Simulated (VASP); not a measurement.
Write the native input for VASP 6.6.1 that does the following.

```yaml
Task: single point
Functional: PBE
Dispersion: D3(BJ)
Potentials_or_basis: VASP PAW PBE potentials, release 64 (Mo_sv, N)
Cutoff: 600 eV
k_mesh: 24 × 24 × 24
Occupations: gaussian, width 0.1 eV
Spin: no spin polarisation
Dipole_correction: no
Further_INCAR_settings: ALGO = Normal; EDIFF = 1e-06; NBANDS = 19
```

The structure of MoN2 lies in POSCAR:

```
MoN2
1.0
    1.5228423209      0.8792134228      3.6882588142
   -1.5228423209      0.8792134228      3.6882588142
    0.0000000000     -1.7584268490      3.6882588133
Mo N
1 2
Direct
    1.0080511391      0.0080511391      0.0080511391
    0.2333388998      0.2333388998      0.2333388998
    0.4186099610      0.4186099610      0.4186099610
```

These files were run (other wordings do the same):

INCAR

```
SYSTEM = MoN2
ALGO = Normal
EDIFF = 1E-6
ENCUT = 600
GGA = PE
GGA_COMPAT = .False.
ISIF = 2
ISMEAR = 0
IVDW = 12
LASPH = .True.
LCHARG = .False.
LREAL = .False.
LWAVE = .False.
NBANDS = 19
NELM = 120
PREC = Accurate
SIGMA = 0.1
```

KPOINTS

```
k-points
0
Gamma
  24 24 24
  0 0 0
```

Potentials or basis: VASP PAW PBE potentials, release 64 (Mo_sv, N).

Command:

```sh
$ cat potpaw_PBE.64/Mo_sv/POTCAR potpaw_PBE.64/N/POTCAR > POTCAR
$ mpirun -np 1 vasp_std > vasp.out
```

Results of the run:

The pressure is 11.3 GPa, the largest force is 0.041 eV/Å and the band gap on the k mesh is zero (bands 12 and 13 overlap by 3.09 eV). The dispersion energy per atom is -0.325 eV.

Caveat: the cell stands under pressure.

It took 27 min on 1 thread of Intel Xeon 8259CL, with other jobs on the host, peak memory 0.91 GiB.
